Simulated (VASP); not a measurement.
Write the native input for VASP 6.6.1 that does the following.

- Task: single point
- Functional: PBE
- Potentials or basis: VASP PAW PBE potentials, release 64 (Cd, Te)
- Cutoff: 520 eV
- k mesh: 12 × 12 × 12
- Occupations: fermi-dirac, width 0.02 eV
- Spin: no spin polarisation
- Dipole correction: no
- Further INCAR settings: ALGO = Normal; EDIFF = 1e-06; NBANDS = 16

The structure of CdTe lies in POSCAR:

```
CdTe
1.0
    0.0000000000      3.2015842624      3.2015842624
    3.2015842624      0.0000000000      3.2015842624
    3.2015842624      3.2015842624      0.0000000000
Cd Te
1 1
Direct
    0.0000000000      0.0000000000      0.0000000000
    0.2500000000      0.2500000000      0.2500000000
```

These files were run (other wordings do the same):

INCAR

```
PREC     = Accurate       # precision mode
ENCUT    = 520            # plane-wave cutoff, eV
EDIFF    = 1E-6           # SCF threshold, eV
ISMEAR   = -1             # smearing method
SIGMA    = 0.02           # smearing width, eV
LREAL    = F              # projectors in reciprocal space
LASPH    = T              # aspherical terms in the spheres
NELM     = 80             # most SCF steps
ALGO     = Normal         # electronic algorithm
ISIF     = 2              # what is computed and relaxed
LWAVE    = F              # write WAVECAR
LCHARG   = T              # write CHGCAR
GGA      = PE             # functional
LELF     = T              # ELF
LVHAR    = T            
NBANDS   = 16             # bands
```

KPOINTS

```
Automatic mesh
0
Gamma
  12 12 12
```

Potentials or basis: VASP PAW PBE potentials, release 64 (Cd, Te).

The run is started by

```sh
$ cat potpaw_PBE.64/Cd/POTCAR potpaw_PBE.64/Te/POTCAR > POTCAR
$ mpirun -np 1 vasp_std > vasp.out
```

It gave:

* Pressure: 4.6 GPa
* Band gap on the k mesh: 0.88 eV

Caveat: the cell stands under pressure; spin-orbit coupling is left out, which moves the levels of the heavy elements.

It took 72 s on 1 thread of Intel(R) Xeon(R) Platinum 8375C CPU @ 2.90GHz (Ice Lake) (shared host), peak memory 0.25 GiB.
